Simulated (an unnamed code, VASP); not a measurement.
# One calculation of ZrTi2Si2, two programs

Contents of INCAR:

```
SYSTEM = ZrTi2Si2
  PREC = Accurate
  ENCUT = 550
  EDIFF = 1E-7
  ISMEAR = 0
  SIGMA = 0.1
  LREAL = .False.
  LASPH = .True.
  NELM = 300
  ALGO = All
  ISIF = 3
  LWAVE = .False.
  LCHARG = .False.
  GGA = PE
  IBRION = 2
  NSW = 90
  EDIFFG = -0.04
  GGA_COMPAT = .False.
  NELMIN = 4
  ISEARCH = 1
  KPAR = 4
```

Contents of KPOINTS:

```
regular mesh
0
Gamma
  6 6 4
  0 0 0
```

POSCAR

```
ZrTi2Si2
1.0
    3.6940768700      0.0000000000      0.0000000000
   -1.8470384400      3.1991644100      0.0000000000
    0.0000000000      0.0000000000      6.2410706300
Zr Ti Si
1 2 2
Direct
    0.0000000000      0.0000000000      0.5000000000
    0.3333333300      0.6666666700      0.5000000000
    0.6666666700      0.3333333300      0.5000000000
    0.0000000000      0.0000000000      0.2424650700
    0.0000000000      0.0000000000      0.7575349300
```

Input for the unnamed code:

```yaml
crystal:
  lattice:
    - [3.69407687, 0.0, 0.0]
    - [-1.84703844, 3.19916441, 0.0]
    - [0.0, 0.0, 6.24107063]
  atoms:
    - { symbol: Zr, position: [0.0, 0.0, 0.5] }
    - { symbol: Ti, position: [0.33333333, 0.66666667, 0.5] }
    - { symbol: Ti, position: [0.66666667, 0.33333333, 0.5] }
    - { symbol: Si, position: [0.0, 0.0, 0.24246507] }
    - { symbol: Si, position: [0.0, 0.0, 0.75753493] }
basis:
  ecutwfc: 420
kpoints:
  mp_grid: { grid: [6, 6, 4] }
hamiltonian:
  xc: pbe
scf:
  occupations: { method: gaussian, width: 0.1 }
  lower_state_search: "off"
output:
  forces: true
  stress: true
  eigenvalues: true
relax:
  adjacent_minimum: "off"
  f_tol: 0.04
  max_steps: 70
  cell: { stress_tol: 0.4 }
```

Alike in both runs: task relaxation of cell and atoms; functional PBE; k mesh 6 × 6 × 4; occupations gaussian, width 0.1 eV; no spin polarisation.

|  | VASP | unnamed code |
| --- | --- | --- |
| version | VASP 6.6.1 | unnamed code |
| potentials or method | VASP PAW PBE potentials, release 64 (Zr_sv, Ti_sv, Si) | scalar-relativistic, plane waves, PAW |
| plane-wave cutoff (eV) | 550 | 420 |
| valence electrons in the cell | 44 | 44 |

|  | VASP | unnamed code | unnamed code less VASP |
| --- | --- | --- | --- |
| gap on the k mesh at the Fermi level, each at its own relaxed structure (eV) | none | none | - |
| relaxed volume (Å³/atom) | 28.87 | 29.05 | +0.189 |
| relaxed length of the cell vector where the two differ most in proportion (Å) | 4.816 | 4.829 | +0.0131 |

A gap of «none» marks a metal or a gap that the smearing closes.

Noted on VASP's run: the volume moved by over 15 %.

Run times:

|  | unnamed code | VASP |
| --- | --- | --- |
| wall time | 63 s | not given |
| run on | 1 thread | 4 cores (one MPI rank each) |
| processor | Arm Neoverse V1 | AMD EPYC 9R45 (Zen 5) |
| launch command | `dft run input.yaml --threads 1 --pin off --max-ram 2560MiB --backend cpu --events-out ev --progress --plain --runs-dir out` | `mpirun -np 4 vasp_std > vasp.out` |

Each time is that of a single run on a shared host, so it is rough. The unnamed code's time covers its whole relaxation, of 14 steps. The unnamed code was a development build.
